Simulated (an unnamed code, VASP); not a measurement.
**Two plane-wave programs on MoSeS**

```
S Mo Se
1.0
     3.20802    0.00000    0.00000
    -1.60401    2.77823    0.00000
     0.00000    0.00000   24.76000
S Mo Se
1 1 1
Direct
  0.33333 0.66667 0.55820
  0.00000 0.00000 0.61942
  0.33333 0.66667 0.68773
```

Alike in both runs: task single point; functional PBEsol; dispersion D3(BJ); k mesh 12 × 12 × 1; occupations gaussian, width 0.04 eV; no spin polarisation.

|  | VASP | unnamed code |
| --- | --- | --- |
| version | VASP 6.6.1 | unnamed code |
| potentials or method | VASP PAW PBE potentials, release 64 (S, Mo_sv, Se), cutoff 400 eV | scalar-relativistic, plane waves, PAW |
| valence electrons in the cell | 26 | 36 |

|  | VASP | unnamed code | unnamed code less VASP |
| --- | --- | --- | --- |
| gap on the k mesh at the Fermi level (eV) | 1.68 | 1.68 | -0.002 |
| least direct gap on the mesh (eV) | 1.68 | 1.68 | -0.002 |
| rms of the force components (eV/Å) | 0.035 | 0.030 | -0.0049 |

VASP's potentials were made for PBE, not for PBEsol, and the unnamed code warns of the same on its side. Atom by atom the forces differ by 0.022 eV/Å (rms over components). VASP's potentials hold 26 valence electrons a cell and the unnamed code's 36, so a difference there can come from the potentials and not from the codes.

Time and hardware:

|  | VASP | unnamed code |
| --- | --- | --- |
| wall time | not given | 9.9 s |
| run on | 1 core | 2 threads |
| processor | AMD EPYC 7R13 | Intel Xeon Platinum 8488C (Sapphire Rapids) |
| launch command | `mpirun -np 1 vasp_std > vasp.out` | `dft run input.yaml --threads 2 --pin off --max-ram 5120MiB --backend cpu --events-out ev --progress --plain --runs-dir out` |

Each run was timed once on a shared host, so it is rough. A run may also have computed things that aren't shown. The unnamed code was a development build.
